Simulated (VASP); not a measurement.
Input of a VASP 6.6.1 run:

The input INCAR:

```
PREC = Accurate
ENCUT = 520
EDIFF = 1E-6
ISMEAR = -1
SIGMA = 0.05
LREAL = Auto
LASPH = True
NELM = 200
ALGO = Normal
ISIF = 2
LWAVE = False
LCHARG = False
ISPIN = 2
MAGMOM = 0 0 0 0 0 0 0 0 0 0 0 0 0 0 0 0 0 0 0 0 0 0 0 0.14 0 0 0 0 0 0 0 0 0 0 0 0 0 0 0 0 0.33
LORBIT = 11
GGA = PE
NBANDS = 126
GGA_COMPAT = False
```

KPOINTS

```
regular mesh
0
Gamma
  1 3 3
```

File POSCAR:

```
Al16HO24
1.0
  -11.7928040000      0.0000000000      0.0000000000
    0.0000000000     -5.8149540000      0.0000000000
   -1.3644420000      0.0000000000      5.4468590000
Al O H
16 24 1
Direct
    0.5902189950      0.2478588825      0.1993123009
    0.4052207203      0.2468537154      0.7956618668
    0.8452653348      0.2587115908      0.3271898538
    0.1580247374      0.2509531460      0.6830119891
    0.0900471398      0.0026153259      0.2056941441
    0.9104640684      0.0006969961      0.7998688786
    0.3407246898     -0.0009623464      0.3167166618
    0.6556744712     -0.0020251235      0.6763127153
    0.5893972113      0.7493491780      0.2005531996
    0.4098451807      0.7474765922      0.7947066373
    0.8442462978      0.7521003606      0.3240928396
    0.1591685851      0.7510473858      0.6836824673
    0.0946943287      0.5032342474      0.2047271648
    0.9096912630      0.5022062083      0.8010763635
    0.3418694473      0.4991164161      0.3173946673
    0.6546437985      0.4913911615      0.6732034003
    0.6611382643      0.2467476097      0.8861608130
    0.3357740704      0.2491311195      0.1091575897
    0.9955174744      0.2525863489      0.7447231515
    0.0075396790      0.2568470877      0.2650263207
    0.3254231094      0.2480248339      0.5634992571
    0.6744429347      0.2476320535      0.4279629783
    0.1622263249      0.0016342348      0.8927479121
    0.8561137140      0.0117142801      0.1212831101
    0.4933566675      0.0008251140      0.7375626944
    0.5035497310     -0.0005478977      0.2544569265
    0.8258048431      0.0001019785      0.5727721243
    0.1726329065     -0.0002951012      0.4355926966
    0.6438404317      0.7383310341      0.8791755028
    0.3376765944      0.7484408303      0.1076565411
    0.9963472984      0.7506294977      0.7459324723
    0.0065575709      0.7492461677      0.2628480010
    0.3272676195      0.7503801406      0.5648023935
    0.6741123227      0.7500262255      0.4275385135
    0.1641264787      0.5009492766      0.8912292387
    0.8387530230      0.5033713078      0.1142159178
    0.4923679487      0.4932618556      0.7353689530
    0.5043717708      0.4974558698      0.2556836885
    0.8254624909      0.5024732784      0.5724212799
    0.1744797888      0.5020498872      0.4369046454
    0.7499930281     -0.1246071766      0.9999884337
```

Potentials or basis: VASP PAW PBE potentials, release 64 (Al, O, H).

Command:

```sh
$ cat potpaw_PBE.64/Al/POTCAR potpaw_PBE.64/O/POTCAR potpaw_PBE.64/H/POTCAR > POTCAR
$ mpirun -np 1 vasp_std > vasp.out
```

(1) Predict the site moments.

(2) What does it give for the net moment?

(3) Predict the band gap on the k mesh.

Answers

(1) Al +0.00, +0.01, -0.00 (each value once); O +0.01, +0.00, +0.16 (each value once); H +0.25 μB.

(2) 1.00 μB per cell.

(3) 0.99 eV.

Caveat: the k points lie up to 0.55 Å⁻¹ apart.

Cost: the PBE single point behind this (41 atoms in its input) took 8.4 min (wall time) on one MPI rank of Intel Xeon 6975P-C (Granite Rapids). The host was shared with other jobs, which can slow a run.
